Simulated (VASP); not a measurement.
Input of a VASP 6.6.1 run:

Contents of INCAR:

```
SYSTEM = ZnS
PREC = Accurate ; ENCUT = 600
EDIFF = 1E-7 ; ISMEAR = 0
SIGMA = 0.1 ; LREAL = .False.
LASPH = .True. ; NELM = 60
ALGO = Fast ; ISIF = 3
LWAVE = .False. ; LCHARG = .False.
GGA = PE ; IBRION = 2
NSW = 100 ; EDIFFG = -0.01
KPAR = 4
```

KPOINTS

```
regular mesh
0
Gamma
  14 14 14
  0 0 0
```

The input POSCAR:

```
ZnS
1.0
   -1.8089432909      3.0759423868      3.2467514991
    1.8089432909     -3.0759423868      3.2467514991
    1.8089432909      3.0759423868     -3.2467514991
Zn S
2 2
Direct
    0.7195343089      0.0000000000      0.7195343089
    0.2804656911      0.0000000000      0.2804656911
    0.7362042034      0.7362042034      0.0000000000
    0.2637957966      0.2637957966      0.0000000000
```

Potentials or basis: VASP PAW PBE potentials, release 64 (Zn, S).

The run is started by

```bash
$ cat potpaw_PBE.64/Zn/POTCAR potpaw_PBE.64/S/POTCAR > POTCAR
$ mpirun -np 4 vasp_std > vasp.out
```

Task: What does it give for the relaxed volume?

Result: 18.14 Å³/atom.

Task: What does it give for the space group after relaxing (to 0.1 Å)?

Result: Immm (No. 71).

Step by step:
```
step  energy change (eV)  largest force (eV/Å)  pressure (GPa)  volume (Å³)
   1              0.0000                0.0139            0.32        72.26
   2             -0.0008                0.0105           -0.09        72.64
   3             -0.0008                0.0090           -0.07        72.60
   4             -0.0008                0.0091           -0.02        72.59
   5             -0.0009                0.0060           -0.01        72.58
   6             -0.0010                0.0044            0.06        72.57
   7             -0.0010                0.0057            0.04        72.57
```

The PBE cell relaxation behind this (4 atoms in its input) took 27 min of wall time on 4 MPI ranks of virtual AMD Turin. The host was shared, so the time is rough.
